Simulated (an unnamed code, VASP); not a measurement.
CrO2 in VASP and in the unnamed code

```
Cr O
1.0
     2.89372    0.00000    0.00000
    -1.44686    2.50604    0.00000
     0.00000    0.00000    5.34313
Cr O
1 2
Cartesian
  0.0000 0.0000 0.0000
  0.0000 1.6707 0.9480
  1.4469 0.8353 4.3951
```

Alike in both runs: task single point; functional PBE; k mesh 18 × 18 × 8; occupations gaussian, width 0.1 eV; collinear spin.

|  | VASP | unnamed code |
| --- | --- | --- |
| version | VASP 6.6.1 | unnamed code |
| potentials or method | VASP PAW PBE potentials, release 64 (Cr_pv, O) | scalar-relativistic, plane waves, PAW |
| plane-wave cutoff (eV) | 600 | 420 |
| valence electrons in the cell | 24 | 26 |

```csv
,VASP,unnamed code,unnamed code less VASP
gap on the k mesh at the Fermi level (eV),none,none,-
pressure (GPa),0.4,0.0,-0.37
"traceless stress, the component that is largest in VASP (GPa)",-0.32,0.03,+0.349
rms of the force components (eV/Å),0.030,0.000,-0.0294
net moment per atom (μB),0.67,0.67,0.000
size of the moment on the site where the two differ most (μB),2.07,1.74,-0.331
```

Site moments also hang on the region over which each program counts them. Atom by atom the forces differ by 0.029 eV/Å (rms over components). A gap of «none» marks a metal or a gap that the smearing closes. VASP's potentials hold 24 valence electrons a cell and the unnamed code's 26, so a difference there can come from the potentials and not from the codes.

Run times:

|  | VASP | unnamed code |
| --- | --- | --- |
| wall time | not given | 28 s |
| run on | 1 core | 1 thread |
| processor | virtual AMD Turin | Arm Neoverse V2 |
| launch command | `mpirun -np 1 vasp_std > vasp.out` | `dft run input.yaml --threads 1 --pin off --max-ram 2560MiB --backend cpu --events-out ev --progress --plain --runs-dir out` |

Each run was timed once on a shared host, so it is rough. A time includes anything else that the run computed. The unnamed code was a development build. These times show the scale of the cost.
